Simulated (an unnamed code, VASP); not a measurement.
# ZrS2: VASP beside the unnamed code

The input INCAR:

```
ALGO = Normal
DIPOL = 0.5 0.5 0.500
EDIFF = 1E-6
ENCUT = 400
GGA = PE
GGA_COMPAT = F
IDIPOL = 3
ISIF = 2
ISMEAR = 0
IVDW = 12
LASPH = T
LCHARG = T
LDIPOL = T
LELF = T
LREAL = F
LVACPOTAV = T
LVHAR = T
LWAVE = F
NBANDS = 19
NELM = 120
NELMDL = -8
PREC = Accurate
SIGMA = 0.02
```

File KPOINTS:

```
k-points
0
Gamma
  9 9 1
```

File POSCAR:

```
ZrS2
1.0
    3.7100000000      0.0000000000      0.0000000000
   -1.8550000000      3.2129542480      0.0000000000
    0.0000000000      0.0000000000     32.0000000000
Zr S
1 2
Direct
    0.0000000000      0.0000000000      0.5000000000
    0.3333333333      0.6666666667      0.5445937500
    0.6666666667      0.3333333333      0.4554062500
```

Input for the unnamed code:

```yaml
crystal:
  lattice:
    - [3.71, 0.0, 0.0]
    - [-1.855, 3.212954248, 0.0]
    - [0.0, 0.0, 32.0]
  atoms:
    - { symbol: Zr, position: [0.0, 0.0, 0.5] }
    - { symbol: S, position: [0.3333333333, 0.6666666667, 0.54459375] }
    - { symbol: S, position: [0.6666666667, 0.3333333333, 0.45540625] }
  periodic: [true, true, false]
basis:
  ecutwfc: 420
kpoints:
  mp_grid: { grid: [9, 9, 1] }
hamiltonian:
  xc: pbe
  pseudopotentials: { kind: paw, paw: { folder: soft_1 } }
  dispersion: d3bj
scf:
  occupations: { method: gaussian, width: 0.02 }
output:
  forces: true
  stress: true
  eigenvalues: true
```

Alike in both runs: task single point; functional PBE; dispersion D3(BJ); k mesh 9 × 9 × 1; occupations gaussian, width 0.02 eV; no spin polarisation.

|  | VASP | unnamed code |
| --- | --- | --- |
| version | VASP 6.6.1 | unnamed code |
| potentials or method | VASP PAW PBE potentials, release 64 (Zr_sv, S), cutoff 400 eV | scalar-relativistic, plane waves, PAW |
| valence electrons in the cell | 24 | 24 |

The unnamed code gave:

- gap on the k mesh at the Fermi level (eV): 1.32
- least direct gap on the mesh (eV): 1.70
- rms of the force components (eV/Å): 0.014

Question: Which values does VASP return?

Answer: gap on the k mesh at the Fermi level (eV): 1.32; least direct gap on the mesh (eV): 1.71; rms of the force components (eV/Å): 0.018.

Atom by atom the forces differ by 0.004 eV/Å (rms over components).

Cost of the runs:

|  | VASP | unnamed code |
| --- | --- | --- |
| wall time | not given | 6.4 s |
| run on | 1 core | 1 thread |
| processor | Intel Xeon Platinum 8488C (Sapphire Rapids) | Intel Xeon Platinum 8259CL (Skylake/Cascade Lake) |
| launch command | `mpirun -np 1 vasp_std > vasp.out` | `dft run input.yaml --threads 1 --pin off --max-ram 3072MiB --backend cpu --events-out ev --progress --plain --runs-dir out` |

Each time is that of a single run on a host shared with other jobs, which can slow it. A time includes anything else that the run computed. The unnamed code was a development build.
